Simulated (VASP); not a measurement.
## Sb: electric field gradients with r2SCAN

Crystal: Sb.

```
Sb
1.0
    -1.50500    1.50500    2.48000
     1.50500   -1.50500    2.48000
     1.50500    1.50500   -2.48000
Sb
1
Direct
  0.00000 0.00000 0.00000
```

* Program: VASP 6.6.1
* Task: electric field gradients
* Functional: r2SCAN
* Potentials or basis: VASP PAW PBE potentials, release 64 (Sb)
* Cutoff: 440 eV
* k mesh: 13 × 13 × 15
* Occupations: fermi-dirac, width 0.03 eV
* Spin: no spin polarisation
* Dipole correction: no
* Further INCAR settings: ALGO = Normal; EDIFF = 1e-08; NBANDS = 8; ISYM = 0

```
Pressure                                : 18.7 GPa
Band gap on the k mesh                  : zero (an odd number of electrons rules out a gap without spin polarisation)
Largest electric field gradient by atom : Sb +44.1 V/Å²
```

Stress tensor (GPa, compression positive):
```
19.16  0.24 -0.17
 0.24 19.16 -0.17
-0.17 -0.17 17.83
```

Levels at points of the mesh, in eV from the Fermi level:
| k point | band 1 | band 2 | band 3 | band 4 | band 5 | band 6 |
| --- | --- | --- | --- | --- | --- | --- |
| (0.00, 0.00, 0.00) | -15.28 | 6.85 | 7.14 | 7.14 | 10.46 | 11.12 |

Electric field gradients, principal values (V/Å²):
| atom | least | middle | greatest (by size) |
| --- | --- | --- | --- |
| 1 Sb | -17.505 | -26.553 | 44.058 |

It took 23 min on 1 thread of Oxide Virtual Turin-like Processor, on a shared host, peak memory 0.26 GiB.

Caveat: the cell stands under pressure; without QUAD_EFG the Cq values of the log hold for a quadrupole moment of 1 mb, not for the nuclei; the PAW data sets were made with another functional, which shifts forces and pressure a little; spin-orbit coupling is left out, which moves the levels of the heavy elements; an odd number of electrons without spin polarisation forces a metal; a magnetic or distorted state may lie lower.
